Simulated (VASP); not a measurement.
# Os (P6_3/mmc) in VASP: notebook

The runs below take Os through single point, with LDA.

Program: VASP 6.6.1. These are calculated values, not measurements. Logs are shortened: lines on timing, memory, paths and dates and some standing lists are left out, and cuts for length are marked.

## (1) The cell of the first run

Symmetry: P6_3/mmc, No. 194, hexagonal system. The conventional cell has a = 2.390 Å, b = 2.390 Å, c = 3.834 Å, α = 90.00°, β = 90.00°, γ = 120.00°. Os (site symmetry -6m2) has 12 Os at 2.36 to 2.39 Å within 3.1 Å.

## (2) Single point, LDA

Input file INCAR:

```
SYSTEM = Os
PREC     = Accurate       ! precision mode
ENCUT    = 600            ! plane-wave cutoff, eV
EDIFF    = 1E-6           ! SCF threshold, eV
ISMEAR   = -1             ! smearing method
SIGMA    = 0.05           ! smearing width, eV
LREAL    = .FALSE.        ! projectors in reciprocal space
LASPH    = .TRUE.         ! aspherical terms in the spheres
NELM     = 120            ! most SCF steps
ALGO     = Normal         ! electronic algorithm
ISIF     = 2              ! what is computed and relaxed
LWAVE    = .FALSE.        ! write WAVECAR
LCHARG   = .TRUE.         ! write CHGCAR
GGA      = CA             ! functional
LELF     = .TRUE.         ! ELF
LVHAR    = .TRUE.       
NBANDS   = 15             ! bands
GGA_COMPAT= .FALSE.
```

Input file KPOINTS:

```
Automatic mesh
0
G
  18 18 10
  0 0 0
```

Input file POSCAR:

```
Os
1.0
    2.3901687026      0.0000000000      0.0000000000
   -1.1950843513      2.0699468158      0.0000000000
    0.0000000000      0.0000000000      3.8336612658
Os
2
Direct
    0.3333333333      0.6666666667      0.2500000000
    0.6666666667      0.3333333333      0.7500000000
```

Potentials or basis: VASP PAW LDA potentials, release 64 (Os).

Launch:

```sh
$ cat potpaw_LDA.64/Os/POTCAR > POTCAR
$ mpirun -np 1 vasp_std > vasp.out
```

OUTCAR:

```text
SYSTEM = Os
   PREC = Accurate
   ENCUT = 600
   EDIFF = 1E-6
   ISMEAR = -1
   LREAL = .FALSE.
   LASPH = .TRUE.
   NELM = 120
   ISIF = 2
   GGA = CA

 ion  position               nearest neighbor table
   1  0.333  0.667  0.250-   2 2.36   2 2.36   2 2.36   2 2.36   2 2.36   2 2.36   2 3.36   2 3.36
                             2 3.36   2 3.36   2 3.36   2 3.36
   2  0.667  0.333  0.750-   1 2.36   1 2.36   1 2.36   1 2.36   1 2.36   1 2.36   1 3.36   1 3.36
                             1 3.36   1 3.36   1 3.36   1 3.36

  LATTYP: Found a hexagonal cell.
 ALAT       =     2.3901687026
 C/A-ratio  =     1.6039291543

  Lattice vectors:

 A1 = (   2.3901687026,   0.0000000000,   0.0000000000)
 A2 = (  -1.1950843513,   2.0699468158,   0.0000000000)
 A3 = (   0.0000000000,   0.0000000000,   3.8336612658)

Analysis of symmetry for initial positions (statically):
=====================================================================
 Subroutine PRICEL returns:
 Original cell was already a primitive cell.

 Routine SETGRP: Setting up the symmetry group for a
 hexagonal supercell.

 Subroutine GETGRP returns: Found 24 space group operations
 (whereof 12 operations were pure point group operations)
 out of a pool of 24 trial point group operations.

The static configuration has the point symmetry D_3d.
 The point group associated with its full space group is D_6h.

Analysis of symmetry for dynamics (positions and initial velocities):
=====================================================================
 Subroutine PRICEL returns:
 Original cell was already a primitive cell.

 Routine SETGRP: Setting up the symmetry group for a
 hexagonal supercell.

 Subroutine GETGRP returns: Found 24 space group operations
 (whereof 12 operations were pure point group operations)
 out of a pool of 24 trial point group operations.

The dynamic configuration has the point symmetry D_3d.
 The point group associated with its full space group is D_6h.

 Subroutine INISYM returns: Found 24 space group operations
 (whereof 12 operations are pure point group operations),
 and found     1 'primitive' translations

----------------------------------------------------------------------------------------

                                     Primitive cell

  volume of cell :      18.9671

  direct lattice vectors                    reciprocal lattice vectors
     2.390168703  0.000000000  0.000000000     0.418380510  0.241552100  0.000000000
    -1.195084351  2.069946816  0.000000000     0.000000000  0.483104200  0.000000000
     0.000000000  0.000000000  3.833661266     0.000000000  0.000000000  0.260847250

  length of vectors
     2.390168703  2.390168703  3.833661266     0.483104200  0.483104200  0.260847250

  position of ions in fractional coordinates (direct lattice)
     0.333333333  0.666666667  0.250000000
     0.666666667  0.333333333  0.750000000

  ion indices of the primitive-cell ions
   primitive index   ion index
                 1           1
                 2           2

----------------------------------------------------------------------------------------

 KPOINTS: Automatic mesh

Automatic generation of k-mesh.
 Grid dimensions read from file:
 generate k-points for:   18   18   10

 Generating k-lattice:

  Cartesian coordinates                     Fractional coordinates (reciprocal lattice)
     0.023243362  0.013419561  0.000000000     0.055555556 -0.000000000  0.000000000
     0.000000000  0.026839122  0.000000000     0.000000000  0.055555556  0.000000000
     0.000000000  0.000000000  0.026084725     0.000000000  0.000000000  0.100000000

  Length of vectors
     0.026839122  0.026839122  0.026084725

  Shift w.r.t. Gamma in fractional coordinates (k-lattice)
     0.000000000  0.000000000  0.000000000

 Subroutine IBZKPT returns following result:
 ===========================================

 Found    222 irreducible k-points:

 Following reciprocal coordinates:
            Coordinates               Weight
  0.000000  0.000000  0.000000      1.000000
  0.055556  0.000000  0.000000      6.000000
  0.111111  0.000000  0.000000      6.000000
  0.166667  0.000000  0.000000      6.000000
  0.222222  0.000000  0.000000      6.000000
  0.277778  0.000000  0.000000      6.000000
[... 16 lines left out ...]
  0.333333  0.111111  0.000000     12.000000
  0.388889  0.111111  0.000000     12.000000
 [... further k-points ...]
   k-points           NKPTS =    222   k-points in BZ     NKDIM =    222   number of bands    NBANDS=     15
   number of dos      NEDOS =    301   number of ions     NIONS =      2
   total plane-waves  NPLWV =  12800
   dimension x,y,z NGX =    20 NGY =   20 NGZ =   32
   dimension x,y,z NGXF=    40 NGYF=   40 NGZF=   64
   ions per type =               2
   NGX,Y,Z   is equivalent  to a cutoff of  13.91, 13.91, 13.88 a.u.
   NGXF,Y,Z  is equivalent  to a cutoff of  27.82, 27.82, 27.75 a.u.
 SYSTEM =  Os
   PREC   = accura    normal or accurate (medium, high low for compatibility)
   ISTART =      0    job   : 0-new  1-cont  2-samecut
   ICHARG =      2    charge: 1-file 2-atom 10-const
   ISPIN  =      1    spin polarized calculation?
   LNONCOLLINEAR =      F non collinear calculations
   LSORBIT =      F    spin-orbit coupling
   LASPH  =      T    aspherical Exc in radial PAW
   ENCUT  =  600.0 eV  44.10 Ry    6.64 a.u.   4.77  4.77  7.66*2*pi/ulx,y,z
   NELM   =    120;   NELMIN=  2; NELMDL= -5     # of ELM steps
   EDIFF  = 0.1E-05   stopping-criterion for ELM
   LREAL  =      F    real-space projection
   EDIFFG = 0.1E-04   stopping-criterion for IOM
   NSW    =      0    number of steps for IOM
   IBRION =     -1    ionic relax: 0-MD 1-quasi-New 2-CG
   NFREE  =      0    steps in history (QN), initial steepest desc. (CG)
   ISIF   =      2    stress and relaxation
   ISYM   =      2    0-nonsym 1-usesym 2-fastsym
   POTIM  = 0.5000    time-step for ionic-motion
   TEBEG  =    0.0;   TEEND  =   0.0 temperature during run
   PSTRESS=    0.0 pullay stress
   NELECT =      16.0000    total number of electrons
   NUPDOWN=      -1.0000    fix difference up-down
   EMIN   =  10.00;   EMAX   =-10.00  energy-range for DOS
   EFERMI =   0.00;   METHOD = LEGACY
   ISMEAR =    -1;   SIGMA  =   0.05  broadening in eV -4-tet -1-fermi 0-gaus
   EFERMI_NEDOS =   21; number of points for ismear=-14 and -15
   IALGO  =     38    algorithm
   IMIX   =      4    mixing-type and parameters
     AMIX     =   0.40;   BMIX     =  1.00
     AMIX_MAG =   1.60;   BMIX_MAG =  1.00
  volume/ion in A,a.u.               =       9.48        64.00
  Fermi-wavevector in a.u.,A,eV,Ry     =   1.546848  2.923119 32.555191  2.392739
  Thomas-Fermi vector in A             =   2.652026
   LORBIT       =      0    0 simple, 1 ext, 2 COOP (PROOUT), +10 PAW based schemes
   GGA     = CA    functional components
   LHFCALC =     F    Hartree Fock is set to
   AEXX    =    0.0000 exact exchange contribution
   IVDW    =     0    specifies the selected vdW correction
   LEPSILON=     F    determine dielectric tensor
   LRPA    =     F    only Hartree local field effects (RPA)
 non-spin polarized calculation
  energy-cutoff  :      600.00
  volume of cell :       18.97
 maximum number of plane-waves:       656
 NGX is ok and might be reduce to    20

 number of electron      16.0000000 magnetization

 Free energy of the ion-electron system (eV)
  ---------------------------------------------------
  ext. energy  EPLUGINS =         0.00000000
  ---------------------------------------------------
  free energy    TOTEN  =       -17.79100775 eV

  energy without entropy =      -17.78473265  energy(sigma->0) =      -17.78787020

 E-fermi :  16.6096     XC(G=0): -16.4520

 val. band max:       16.5937031954   @ k =   0.3333   0.1111   0.3000
 cond. band min:      16.6097563594   @ k =   0.3889   0.1111   0.4000
 fundamental gap:      0.0160531640
 Fermi energy:        16.6096249450

 k-point     1 :       0.0000    0.0000    0.0000
  band No.  band energies     occupation
      1       2.1604      2.00000
      2       4.2917      2.00000
      3      11.0830      2.00000
      4      11.0830      2.00000
      5      11.2757      2.00000
      6      12.5861      2.00000
      7      12.5861      2.00000
      8      14.0124      2.00000
      9      14.0124      2.00000
     10      17.4786      0.00000
     11      19.3880      0.00000
     12      19.3880      0.00000
     13      29.9530      0.00000
     14      30.3025      0.00000
     15      33.0229      0.00000

 k-point     2 :       0.0556    0.0000    0.0000
  band No.  band energies     occupation
      1       2.3705      2.00000
      2       4.4850      2.00000
      3      10.5321      2.00000
      4      11.2746      2.00000
      5      11.7562      2.00000
      6      12.4392      2.00000
      7      12.7726      2.00000
      8      13.7082      2.00000
      9      13.8333      2.00000
     10      16.3097      1.99505
     11      19.5375      0.00000
     12      20.8438      0.00000
     13      30.4299      0.00000
     14      30.5021      0.00000
     15      33.3196      0.00000

 k-point     3 :       0.1111    0.0000    0.0000
  band No.  band energies     occupation
      1       2.9673      2.00000
      2       5.0100      2.00000
      3       9.8290      2.00000
      4      11.8426      2.00000
      5      11.9859      2.00000
      6      12.4437      2.00000
      7      12.6841      2.00000
      8      13.3244      2.00000
      9      13.3717      2.00000
     10      15.0990      2.00000
     11      19.9089      0.00000
     12      23.0501      0.00000
     13      30.8842      0.00000
     14      31.7875      0.00000
     15      34.1064      0.00000
[... 343 lines left out ...]
 k-point    23 :       0.3333    0.1111    0.0000
  band No.  band energies     occupation
      1       5.3718      2.00000
      2       6.1777      2.00000
      3       6.6633      2.00000
      4      10.4210      2.00000
      5      11.2097      2.00000
      6      12.7159      2.00000
      7      12.8605      2.00000
      8      17.8591      0.00000
      9      19.4550      0.00000
     10      20.9893      0.00000
     11      22.2005      0.00000
     12      29.8217      0.00000
     13      30.8484      0.00000
     14      31.8664      0.00000
     15      32.4284      0.00000

 k-point    24 :       0.3889    0.1111    0.0000
  band No.  band energies     occupation
      1       5.0835      2.00000
      2       5.6953      2.00000
      3       6.6154      2.00000
      4      10.3573      2.00000
      5      12.1546      2.00000
      6      12.3934      2.00000
      7      13.4162      2.00000
      8      19.4476      0.00000
      9      20.3241      0.00000
     10      21.0396      0.00000
     11      23.9748      0.00000
     12      28.4081      0.00000
     13      30.3967      0.00000
     14      30.8222      0.00000
     15      31.4332      0.00000

 [... further k-points ...]
[... 5 lines left out ...]
  --------------------------------------------------------------------------------------
  -------------------------------------------------------------------------------------
  Total       47.2712365     47.2712365     47.1609134      0.0000000     -0.0000000      0.0000000
  in kB     3993.0621115   3993.0621115   3983.7429767      0.0000000     -0.0000000      0.0000000
  external PRESSURE =    3989.9557332 kB  Pullay stress =       0.0000000 kB

 VOLUME and BASIS-vectors are now :
 -----------------------------------------------------------------------------
  energy-cutoff  :      600.00
  volume of cell :       18.97
      direct lattice vectors                 reciprocal lattice vectors
     2.390168703  0.000000000  0.000000000     0.418380510  0.241552100  0.000000000
    -1.195084351  2.069946816  0.000000000     0.000000000  0.483104200  0.000000000
     0.000000000  0.000000000  3.833661266     0.000000000  0.000000000  0.260847250

 POSITION                                       TOTAL-FORCE (eV/Angst)
 -----------------------------------------------------------------------------------
     -0.00000      1.37996      0.95842         0.000000      0.000000      0.000000
      1.19508      0.68998      2.87525         0.000000      0.000000      0.000000
 -----------------------------------------------------------------------------------
    total drift:                                0.000000     -0.000000     -0.000000

  FREE ENERGIE OF THE ION-ELECTRON SYSTEM (eV)
  ---------------------------------------------------
  free  energy   TOTEN  =       -17.7910077502 eV

  energy  without entropy=      -17.7847326455  energy(sigma->0) =      -17.78787020
```

Wall time 37 s (1 thread of Intel Xeon (Emerald Rapids), shared host); peak memory 0.18 GiB.

Results:

```yaml
Free_energy: -17.7910 eV
Pressure: 399.0 GPa
Band_gap_on_the_k_mesh: zero (bands 8 and 9 overlap by 7.37 eV)
```

Caveat: the cell stands under pressure; spin-orbit coupling is left out, which moves the levels of the heavy elements.

(Continued in part 2 of 2.)
